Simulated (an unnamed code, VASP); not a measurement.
## Two plane-wave programs on C

The input POSCAR:

```
C
1.0
    0.0000000000      1.7566490000      1.7834000000
    1.7566490000      0.0000000000      1.7834000000
    1.7566490000      1.7566490000      0.0000000000
C
2
Direct
    0.5000000000      0.5000000000      0.5000000000
    0.7500000000      0.7500000000      0.7500000000
```

The input INCAR.step1:

```
SYSTEM = C
ALGO = Normal ; EDIFF = 1E-5
ENCUT = 1430 ; GGA = PE
GGA_COMPAT = .FALSE. ; ISMEAR = 0
LASPH = .TRUE. ; LCHARG = .FALSE.
LREAL = .FALSE. ; LWAVE = .TRUE.
NBANDS = 11 ; NELM = 120
PREC = Accurate ; SIGMA = 0.05
```

INCAR.step2

```
SYSTEM = C
ALGO = Normal ; EDIFF = 1E-6
ENCUT = 1430 ; GGA_COMPAT = .FALSE.
ISIF = 2 ; ISMEAR = 0
ISTART = 1 ; LASPH = .TRUE.
LCHARG = .TRUE. ; LELF = .TRUE.
LMIXTAU = .TRUE. ; LREAL = .FALSE.
LVHAR = .TRUE. ; LWAVE = .FALSE.
METAGGA = R2SCAN ; NBANDS = 11
NELM = 120 ; PREC = Accurate
SIGMA = 0.05
```

Contents of KPOINTS:

```
k-points
0
G
  12 12 12
  0 0 0
```

Input for the unnamed code:

```yaml
crystal:
  lattice:
    - [0.0, 1.756649, 1.7834]
    - [1.756649, 0.0, 1.7834]
    - [1.756649, 1.756649, 0.0]
  atoms:
    - { symbol: C, position: [0.5, 0.5, 0.5] }
    - { symbol: C, position: [0.75, 0.75, 0.75] }
basis:
  ecutwfc: 500
kpoints:
  mp_grid: { grid: [12, 12, 12] }
hamiltonian:
  xc: r2scan
scf:
  occupations: { method: gaussian, width: 0.05 }
output:
  forces: true
  stress: true
  eigenvalues: true
```

Change from the starting cell: strain -0.015 along x and y, +0.000 along z, atoms carried along.

Alike in both runs: task single point; functional r2SCAN; k mesh 12 × 12 × 12; occupations gaussian, width 0.05 eV; no spin polarisation.

```csv
,VASP,unnamed code
version,VASP 6.6.1,unnamed code
potentials or method,"VASP PAW PBE potentials, release 64 (C_h)","scalar-relativistic, plane waves, PAW"
plane-wave cutoff (eV),1430,500
valence electrons in the cell,8,8
```

```tsv
	VASP	unnamed code	unnamed code less VASP
gap on the k mesh at the Fermi level (eV)	4.24	4.24	-0.002
least direct gap on the mesh (eV)	5.82	5.82	+0.001
pressure (GPa)	11.0	11.7	+0.66
traceless stress, the component that is largest in VASP (GPa)	-10.46	-10.43	+0.025
```

VASP's potentials were made for PBE, not for r2SCAN. The functional is the same, so the differences come from potentials, cutoffs and numerics.
